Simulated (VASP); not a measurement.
# Ga32O47 (a cell with a defect) in VASP: single point with PBE

Aim: the single point of Ga32O47 (a cell with a defect) with PBE.

Program: VASP 6.6.1. These are calculated values, not measurements. Logs are shortened: lines on timing, memory, paths and dates and some standing lists are left out, and cuts for length are marked.

### 1 The cell of the first run

The cell holds a defect, 79 atoms: a = 10.798 Å, b = 10.798 Å, c = 10.798 Å, α = 55.86°, β = 55.86°, γ = 55.86°.

### 2 Single point, PBE

INCAR reads:

```
SYSTEM = Ga32O47
ALGO = Normal
EDIFF = 1E-6
ENCUT = 520
GGA = PE
GGA_COMPAT = .FALSE.
ISIF = 2
ISMEAR = -1
LASPH = .TRUE.
LCHARG = .FALSE.
LREAL = Auto
LWAVE = .FALSE.
NBANDS = 394
NELECT = 696.0
NELM = 120
PREC = Accurate
SIGMA = 0.01
```

KPOINTS reads:

```
k-points
0
G
  1 1 1
  0 0 0
```

POSCAR reads:

```
Ga32O47
1.0
    5.0579508900      2.9202093400      9.0826160100
   -5.0579508900      2.9202093400      9.0826160100
    0.0000000000     -5.8404185800      9.0826160400
Ga O
32 47
Direct
    0.4084250218      0.4250829534      0.4403949372
    0.3192371590      0.3166455957      0.3236111819
    0.0709423639      0.0714611510      0.0726857276
    0.1919443940      0.1734910713      0.1669173271
    0.4330894350      0.4305490782      0.9273450487
    0.3246380716      0.3413066795      0.8106056128
    0.0743087519      0.0729846979      0.5667524788
    0.1728200498      0.1771188262      0.6806302870
    0.4275626324      0.9273185721      0.4263329270
    0.3238077342      0.8165466030      0.3255751896
    0.0746720530      0.5751211588      0.0673486327
    0.1746070483      0.6750814608      0.1836187434
    0.4196196490      0.8943326409      0.9500652519
    0.3156210573      0.8215263251      0.8193262763
    0.0633793631      0.5774153940      0.5751609732
    0.1723476111      0.6863518109      0.6758036292
    0.9282465957      0.4341085437      0.4316341660
    0.8554017106      0.3301401852      0.3008850296
    0.5730865190      0.0704802155      0.0736691357
    0.6792742432      0.1766278049      0.1773174544
    0.9331847645      0.4259323107      0.9253924703
    0.8224352181      0.3221735400      0.8246231191
    0.5679505894      0.0618786532      0.5724557566
    0.6878732831      0.1818948630      0.6785647312
    0.9264537215      0.9318731098      0.4288648725
    0.8217113105      0.8225225086      0.3231381330
    0.5762372046      0.5577947558      0.0840514624
    0.6782933457      0.6788048176      0.1782500205
    0.9272254344      0.9280121166      0.9278591851
    0.8178914299      0.8232985603      0.8220675064
    0.5726593518      0.5769620824      0.5702649911
    0.6767281751      0.6754446514      0.6842296768
    0.3845086221      0.2188435102      0.0121028196
    0.2248788449      0.0276643955      0.3703801534
    0.0429408415      0.3730033582      0.2145539946
    0.1203588136      0.2750722572      0.4745195003
    0.4727139470      0.1237955731      0.2742308022
    0.2799430781      0.4697865584      0.1254902327
    0.3683526294      0.2191934113      0.5244176241
    0.2273528261      0.0236970330      0.8766108239
    0.0252663537      0.3751588376      0.7242258968
    0.1360519230      0.2751936456      0.9647161540
    0.5206179798      0.2291819750      0.6254909269
    0.2642697499      0.4854707904      0.6254999155
    0.3767341788      0.7068032199      0.0364122929
    0.2161096778      0.5245911229      0.3808119856
    0.0249450322      0.8750871339      0.2253465774
    0.1221374527      0.7810797937      0.4724891549
    0.4745453327      0.6136688661      0.2862586379
    0.2794271387      0.9676973642      0.1251353155
    0.3745821108      0.7244666863      0.5267428216
    0.2251719378      0.5336300534      0.8701605189
    0.0234078316      0.8806065459      0.7221047894
    0.1235656346      0.7770089108      0.9751333951
    0.4746646863      0.6294018549      0.7764444215
    0.2756501840      0.9734422498      0.6239948973
    0.8767707493      0.2226121637      0.0274754709
    0.7215297756      0.0323552312      0.3760942830
    0.5308903030      0.3652305293      0.2388315846
    0.9742974881      0.1279059171      0.2731767692
    0.7820422099      0.4703100412      0.1258222729
    0.8743350214      0.2271124463      0.5171768327
    0.7173556145      0.0281982708      0.8748868509
    0.5305551496      0.3814103642      0.7264882051
    0.6259396555      0.2770301784      0.9766921436
    0.9708201181      0.1257745467      0.7768539053
    0.7762986450      0.4740808036      0.6269562180
    0.8746711637      0.7247954499      0.0256078125
    0.7260588466      0.5223832826      0.3743258015
    0.5271323980      0.8729597969      0.2234888281
    0.6239543044      0.7789010441      0.4741093902
    0.9727176199      0.6261814360      0.2758529949
    0.7765796412      0.9731643890      0.1254861873
    0.8691141559      0.7263401323      0.5288705718
    0.7220765772      0.5248621278      0.8805773049
    0.5226382171      0.8754186293      0.7337738900
    0.6218583831      0.7754369798      0.9777698107
    0.9686701391      0.6276023752      0.7784784332
    0.7745040486      0.9752564920      0.6254741888
```

Potentials or basis: VASP PAW PBE potentials, release 64 (Ga_d, O).

Command:

```sh
> cat potpaw_PBE.64/Ga_d/POTCAR potpaw_PBE.64/O/POTCAR > POTCAR
> mpirun -np 1 vasp_gam > vasp.out
```

OUTCAR:

```text
SYSTEM = Ga32O47
   EDIFF = 1E-6
   ENCUT = 520
   GGA = PE
   ISIF = 2
   ISMEAR = -1
   LASPH = .TRUE.
   LREAL = Auto
   NELECT = 696.0
   NELM = 120
   PREC = Accurate

 ion  position               nearest neighbor table
   1  0.408  0.425  0.440-  44 1.92  49 1.98  46 2.02  59 2.07  39 2.08  43 2.24   2 2.86  15 2.90

   2  0.319  0.317  0.324-  37 1.94  38 1.94  36 1.95  39 2.05  46 2.15  59 2.19   1 2.86
   3  0.071  0.071  0.073-  57 1.93  47 1.95  40 1.96  60 2.09  50 2.13  42 2.15   4 2.88
   4  0.192  0.173  0.167-  33 1.92  34 1.95  35 1.98  50 2.08  42 2.09  60 2.17  18 2.85   3 2.88
[... 16 lines left out ...]
  17  0.928  0.434  0.432-  36 1.91  72 1.91  67 1.92  69 2.14  62 2.17  35 2.24  18 2.81
  18  0.855  0.330  0.301-  61 1.90  35 1.91  60 1.91  62 2.02  69 2.06  17 2.81   4 2.85
  19  0.573  0.070  0.074-  63 1.95  33 1.95  70 1.96  37 2.06  73 2.09  65 2.13  20 2.87
  20  0.679  0.177  0.177-  58 1.95  59 1.95  57 1.96  65 2.06  73 2.09  37 2.13  19 2.87
  21  0.933  0.426  0.925-  78 1.94  42 1.97  61 1.97  41 2.08  57 2.11  75 2.12  22 2.86
  22  0.822  0.322  0.825-  65 1.95  66 1.95  67 1.96  41 2.08  57 2.10  75 2.10  21 2.86
  23  0.568  0.062  0.572-  76 1.88  58 1.89  43 1.91  39 1.99  79 2.16
  24  0.688  0.182  0.679-  62 1.88  63 1.89  43 1.91  64 1.99  79 2.16
  25  0.926  0.932  0.429-  48 1.93  79 1.94  60 1.96  58 2.10  47 2.12  74 2.14  26 2.90
  26  0.822  0.823  0.323-  71 1.95  72 1.95  73 1.95  74 2.09  47 2.09  58 2.15  25 2.90
  27  0.576  0.558  0.084-  59 1.92  75 1.95  45 1.98  61 2.08  49 2.09  77 2.17  13 2.85  28 2.88

  28  0.678  0.679  0.178-  70 1.93  68 1.95  69 1.96  77 2.09  61 2.13  49 2.15  27 2.88
  29  0.927  0.928  0.928-  66 1.95  54 1.95  73 1.95  53 2.09  68 2.09  63 2.15  30 2.91
  30  0.818  0.823  0.822-  78 1.93  79 1.94  77 1.96  63 2.10  68 2.12  53 2.14  29 2.91
  31  0.573  0.577  0.570-  64 1.93  51 1.95  69 1.98  71 2.08  67 2.11  55 2.12  32 2.88
  32  0.677  0.675  0.684-  74 1.94  75 1.94  76 2.00  55 2.05  67 2.10  71 2.15  31 2.88
  33  0.385  0.219  0.012-   4 1.92  19 1.95   6 2.07   5 2.19
  34  0.225  0.028  0.370-   7 1.94   4 1.95   9 2.10  10 2.12
  35  0.043  0.373  0.215-  18 1.91  11 1.93   4 1.98  17 2.24
  36  0.120  0.275  0.475-  17 1.91   2 1.95   7 2.06   8 2.12
  37  0.473  0.124  0.274-   2 1.94   9 1.95  19 2.06  20 2.13
  38  0.280  0.470  0.125-   5 1.94   2 1.94  11 2.13  12 2.13
[... 39 lines left out ...]
  78  0.969  0.628  0.778-  30 1.93  21 1.94  15 2.09  16 2.12
  79  0.775  0.975  0.625-  30 1.94  25 1.94  23 2.16  24 2.16

  LATTYP: Found a trigonal (rhomboedric) cell.
 ALAT       =    10.7983518826
 COS(alpha) =     0.5612023825

  Lattice vectors:

 A1 = (   5.0579508900,   2.9202093400,   9.0826160100)
 A2 = (  -5.0579508900,   2.9202093400,   9.0826160100)
 A3 = (   0.0000000000,  -5.8404185800,   9.0826160400)

Analysis of symmetry for initial positions (statically):
=====================================================================
 Subroutine PRICEL returns:
 Original cell was already a primitive cell.

 Routine SETGRP: Setting up the symmetry group for a
 trigonal (rhombohedral) supercell.

[... 262 lines left out ...]
   EFERMI =   0.00;   METHOD = LEGACY
   ISMEAR =    -1;   SIGMA  =   0.01  broadening in eV -4-tet -1-fermi 0-gaus
   EFERMI_NEDOS =   21; number of points for ismear=-14 and -15
   IALGO  =     38    algorithm
   IMIX   =      4    mixing-type and parameters
     AMIX     =   0.40;   BMIX     =  1.00
     AMIX_MAG =   1.60;   BMIX_MAG =  1.00
  volume/ion in A,a.u.               =      10.19        68.76
  Fermi-wavevector in a.u.,A,eV,Ry     =   1.559652  2.947315 33.096358  2.432514
  Thomas-Fermi vector in A             =   2.662979
   LORBIT       =      0    0 simple, 1 ext, 2 COOP (PROOUT), +10 PAW based schemes
   GGA     = PE    functional components
   LHFCALC =     F    Hartree Fock is set to
   AEXX    =    0.0000 exact exchange contribution
   IVDW    =     0    specifies the selected vdW correction
   LEPSILON=     F    determine dielectric tensor
   LRPA    =     F    only Hartree local field effects (RPA)
 non-spin polarized calculation
  energy-cutoff  :      520.00
  volume of cell :      804.92
 maximum number of plane-waves:     10826
   NGX = 41   NGY = 41   NGZ = 41

 number of electron     695.9999982 magnetization

 Free energy of the ion-electron system (eV)
  ---------------------------------------------------
  ext. energy  EPLUGINS =         0.00000000
  ---------------------------------------------------
  free energy    TOTEN  =      -476.80957014 eV

  energy without entropy =     -476.80957014  energy(sigma->0) =     -476.80957014

 E-fermi :   4.3250     XC(G=0): -11.8508

 val. band max:        4.0072638740   @ k =   0.0000   0.0000   0.0000
 cond. band min:       6.1451135917   @ k =   0.0000   0.0000   0.0000
 fundamental gap:      2.1378497177
 Fermi energy:         4.3250119360

 k-point     1 :       0.0000    0.0000    0.0000
  band No.  band energies     occupation
      1     -14.6512      2.00000
      2     -13.9923      2.00000
      3     -13.9508      2.00000
      4     -13.8303      2.00000
      5     -13.8295      2.00000
      6     -13.7992      2.00000
[... 352 lines left out ...]
    359      10.0946      0.00000
    360      10.1402      0.00000
 [bands above 360 left out]

------------------------ aborting loop because EDIFF is reached ----------------------------------------

  FORCE on cell =-STRESS in cart. coord.  units (eV):
  Direction    XX          YY          ZZ          XY          YZ          ZX
  --------------------------------------------------------------------------------------
  -------------------------------------------------------------------------------------
  Total       -8.9907823    -14.8351923    -14.2280511      0.0015813      6.5149521     -0.0028101
  in kB      -17.8960535    -29.5292875    -28.3207797      0.0031476     12.9679406     -0.0055936
  external PRESSURE =     -25.2487069 kB  Pullay stress =       0.0000000 kB

 VOLUME and BASIS-vectors are now :
 -----------------------------------------------------------------------------
  energy-cutoff  :      520.00
  volume of cell :      804.92
      direct lattice vectors                 reciprocal lattice vectors
     5.057950890  2.920209340  9.082616010     0.098854262  0.057073535  0.036700146
    -5.057950890  2.920209340  9.082616010    -0.098854262  0.057073535  0.036700146
     0.000000000 -5.840418580  9.082616040     0.000000000 -0.114147069  0.036700146

 POSITION                                       TOTAL-FORCE (eV/Angst)
 -----------------------------------------------------------------------------------
     -0.08425     -0.13807     11.57037         0.022418      0.000565      0.021709
      0.01311     -0.03311      8.71471        -0.010975      0.011824     -0.003900
     -0.00262     -0.00867      1.95357        -0.004020     -0.001796     -0.005432
      0.09334      0.09228      4.83516        -0.010277     -0.017625      0.019160
      0.01285     -2.89408     16.26682        -0.009748     -0.009541      0.001011
     -0.08431     -2.78958     13.41094         0.023715      0.000970     -0.019606
[... 71 lines left out ...]
      1.72510      0.11481     21.56895         0.003025     -0.003741      0.008402
     -1.01540      1.45664     21.57334        -0.010076      0.002570     -0.002933
 -----------------------------------------------------------------------------------
    total drift:                                0.005838     -0.000732     -0.003301

  FREE ENERGIE OF THE ION-ELECTRON SYSTEM (eV)
  ---------------------------------------------------
  free  energy   TOTEN  =      -476.8095701432 eV

  energy  without entropy=     -476.8095701432  energy(sigma->0) =     -476.80957014
```

Run time: 18 min. Hardware: 1 thread of AMD EPYC 7R13, shared host; peak memory 0.99 GiB.

What came out:

| Quantity | Value |
| --- | --- |
| Free energy | -476.8096 eV |
| Largest force | 0.041 eV/Å |

Forces on the atoms (eV/Å):
```
Ga   0.022  0.001  0.022
Ga  -0.011  0.012 -0.004
Ga  -0.004 -0.002 -0.005
Ga  -0.010 -0.018  0.019
Ga  -0.010 -0.010  0.001
Ga   0.024  0.001 -0.020
Ga   0.006 -0.005 -0.002
Ga  -0.009  0.006  0.004
Ga   0.001 -0.001  0.012
Ga  -0.003  0.005 -0.007
Ga   0.001 -0.013  0.000
Ga   0.001  0.010 -0.001
Ga  -0.010  0.028  0.027
Ga   0.007  0.003 -0.001
Ga  -0.003  0.010 -0.020
Ga  -0.002 -0.013  0.021
Ga   0.006 -0.005  0.001
Ga  -0.010 -0.030 -0.026
Ga   0.003  0.012 -0.010
Ga   0.002 -0.010  0.009
Ga  -0.003 -0.004  0.007
Ga   0.000  0.001 -0.014
Ga  -0.006  0.002 -0.013
Ga  -0.006 -0.002  0.010
Ga   0.000 -0.010  0.007
Ga   0.000 -0.004 -0.011
Ga  -0.009  0.020 -0.019
Ga  -0.004  0.000  0.007
Ga  -0.003  0.002  0.010
Ga  -0.002  0.009 -0.006
Ga  -0.008 -0.011 -0.006
Ga   0.008  0.006  0.001
O    0.007  0.008  0.006
O   -0.001  0.004 -0.008
O    0.006  0.017  0.023
O   -0.001  0.004 -0.002
O   -0.005 -0.003  0.009
O   -0.002  0.001  0.001
O    0.023 -0.008  0.005
O   -0.003  0.013 -0.003
O    0.006  0.001 -0.002
O    0.012 -0.001 -0.009
O   -0.012  0.000 -0.009
O   -0.003  0.002 -0.003
O    0.008 -0.017 -0.022
O   -0.006  0.008 -0.017
O   -0.001  0.004 -0.001
O    0.004  0.002 -0.009
O    0.013  0.001  0.011
O   -0.002  0.001  0.001
O    0.006  0.000  0.002
O   -0.006 -0.007  0.017
O   -0.005 -0.001  0.000
O    0.001  0.001  0.009
O    0.000 -0.003  0.003
O    0.001  0.001  0.001
O   -0.008 -0.002 -0.005
O    0.000  0.011 -0.006
O    0.008 -0.009 -0.006
O    0.003 -0.003  0.001
O   -0.003  0.002 -0.002
O    0.004  0.002  0.007
O    0.000 -0.013  0.009
O    0.017  0.006  0.005
O   -0.003  0.002 -0.006
O   -0.003 -0.002 -0.006
O    0.000 -0.001  0.001
O    0.000 -0.001 -0.001
O   -0.005 -0.011  0.004
O   -0.006  0.001  0.006
O   -0.004  0.004  0.007
O    0.002  0.003 -0.011
O   -0.002  0.001 -0.001
O   -0.005 -0.001  0.001
O   -0.001 -0.006  0.010
O    0.002 -0.001 -0.005
O    0.001  0.002 -0.002
O    0.003 -0.004  0.008
O   -0.010  0.003 -0.003
```

Caveat: the k points lie up to 0.75 Å⁻¹ apart; the cell carries a net charge on a neutralising background, which shifts energy and pressure; the cell is charged against a uniform background, so pressure and absolute levels hang on convention.
